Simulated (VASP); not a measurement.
Set up this calculation in VASP 6.6.1, as the native input.

```yaml
Task: single point
Functional: HSE06
Potentials_or_basis: VASP PAW PBE potentials, release 64 (Cu, I)
Cutoff: 520 eV
k_mesh: 4 × 4 × 4
Occupations: gaussian, width 0.01 eV
Spin: no spin polarisation
Dipole_correction: no
Grid_for_exact_exchange_PRECFOCK: Normal
Further_INCAR_settings: ALGO = Normal; EDIFF = 1e-07; NBANDS = 16
Share_of_exact_exchange: 0.25
Screening_parameter: 0.2079 1/Å
```

The system is CuI.

```
Cu I
1.0
     0.00000    3.01204    3.01204
     3.01204    0.00000    3.01204
     3.01204    3.01204    0.00000
Cu I
1 1
Cartesian
  1.5060 1.5060 1.5060
  0.0000 0.0000 0.0000
```

The input as run:

POSCAR

```
CuI
1.0
    0.0000000000      3.0120429050      3.0120429050
    3.0120429050      0.0000000000      3.0120429050
    3.0120429050      3.0120429050      0.0000000000
Cu I
1 1
Direct
    0.2500000000      0.2500000000      0.2500000000
    0.0000000000      0.0000000000      0.0000000000
```

INCAR.step1

```
SYSTEM = CuI
PREC     = Accurate       ! precision mode
ENCUT    = 520            ! plane-wave cutoff, eV
EDIFF    = 1E-5           ! SCF threshold, eV
ISMEAR   = 0              ! smearing method
SIGMA    = 0.01           ! smearing width, eV
LREAL    = .FALSE.        ! projectors in reciprocal space
LASPH    = .TRUE.         ! aspherical terms in the spheres
NELM     = 80             ! most SCF steps
ALGO     = Normal         ! electronic algorithm
ISIF     = 2              ! what is computed and relaxed
LWAVE    = .TRUE.         ! write WAVECAR
LCHARG   = .FALSE.        ! write CHGCAR
NBANDS   = 16             ! bands
GGA      = PE             ! functional
```

INCAR.step2

```
SYSTEM = CuI
PREC     = Accurate       ! precision mode
ENCUT    = 520            ! plane-wave cutoff, eV
EDIFF    = 1E-7           ! SCF threshold, eV
ISMEAR   = 0              ! smearing method
SIGMA    = 0.01           ! smearing width, eV
LREAL    = .FALSE.        ! projectors in reciprocal space
LASPH    = .TRUE.         ! aspherical terms in the spheres
NELM     = 80             ! most SCF steps
ALGO     = Normal         ! electronic algorithm
ISIF     = 2              ! what is computed and relaxed
LWAVE    = .FALSE.        ! write WAVECAR
LCHARG   = .FALSE.        ! write CHGCAR
GGA      = PE             ! functional
LHFCALC  = .TRUE.         ! exact exchange
HFSCREEN = 0.2079         ! screening, 1/A
PRECFOCK = Normal       
NBANDS   = 16             ! bands
ISTART   = 1
```

KPOINTS

```
Automatic mesh
0
G
  4 4 4
  0 0 0
```

Potentials or basis: VASP PAW PBE potentials, release 64 (Cu, I).

Command:

```sh
$ cat potpaw_PBE.64/Cu/POTCAR potpaw_PBE.64/I/POTCAR > POTCAR
$ cp INCAR.step1 INCAR
$ mpirun -np 1 vasp_std > vasp.out
$ cp INCAR.step2 INCAR
$ mpirun -np 1 vasp_std > vasp.out
```

Results of the run:

| Item | Value |
| --- | --- |
| Pressure | 1.5 GPa |
| Band gap on the k mesh | 2.63 eV |

Caveat: the k points lie up to 0.45 Å⁻¹ apart; the PAW data sets were made with another functional, which shifts forces and pressure a little; spin-orbit coupling is left out, which moves the levels of the heavy elements.

Wall time 7.9 min on 1 thread of Intel(R) Xeon(R) Platinum 8259CL CPU @ 2.50GHz (Skylake/Cascade Lake) (shared host), peak memory 0.29 GiB.
